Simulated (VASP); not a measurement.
Runs of VASP 6.6.1 on CaSe. The structure is that of space group P6_3/mmc (No. 194), or close to it. The cells are those of the table. 

```tsv
level	cell	smearing	gap on the mesh (eV)	pressure (GPa)
PBE	a = 5.131, b = 5.131, c = 5.833 Å, angles 90.0, 90.0, 120.0°, 4 atoms	fermi-dirac 0.02 eV	(b)	-0.7
r2SCAN	a = 4.880, b = 4.880, c = 5.922 Å, angles 90.0, 90.0, 120.0°, 4 atoms	gaussian 0.01 eV	2.79	2.1
r2SCAN	a = 5.006, b = 5.006, c = 5.876 Å, angles 90.0, 90.0, 120.0°, 4 atoms	gaussian 0.01 eV	2.89	0.2
PBE	a = 5.006, b = 5.006, c = 5.876 Å, angles 90.0, 90.0, 120.0°, 4 atoms	fermi-dirac 0.02 eV	2.44	0.6
PBE	a = 4.880, b = 4.880, c = 5.922 Å, angles 90.0, 90.0, 120.0°, 4 atoms	fermi-dirac 0.02 eV	(a)	(c)
```

Alike in all rows: task single point; potentials or basis VASP PAW PBE potentials, release 64 (Ca_sv, Se); no spin polarisation; k mesh 6 × 6 × 4; cutoff (eV) 520.

Q: Fill in the values left out.

A: (a) 2.35; (b) 2.47; (c) 2.4.

Caveats: the structure was generated, so it needn't be the stable form of CaSe; the PAW data sets were made with another functional, which shifts forces and pressure a little (at least some runs).

A k mesh can miss the band edges, and the runs leave out spin-orbit coupling on Se.

Wall time of the runs with 4 atoms in the input: PBE single point (3 runs), 44 to 52 s each; r2SCAN single point (2 runs), 2.7 to 2.8 min each. They ran on one MPI rank of AMD EPYC 9R45 (Zen 5). Launch command: `mpirun -np 1 vasp_std > vasp.out`. Each time covers all that its run computed. The hosts were shared, so the times are rough.
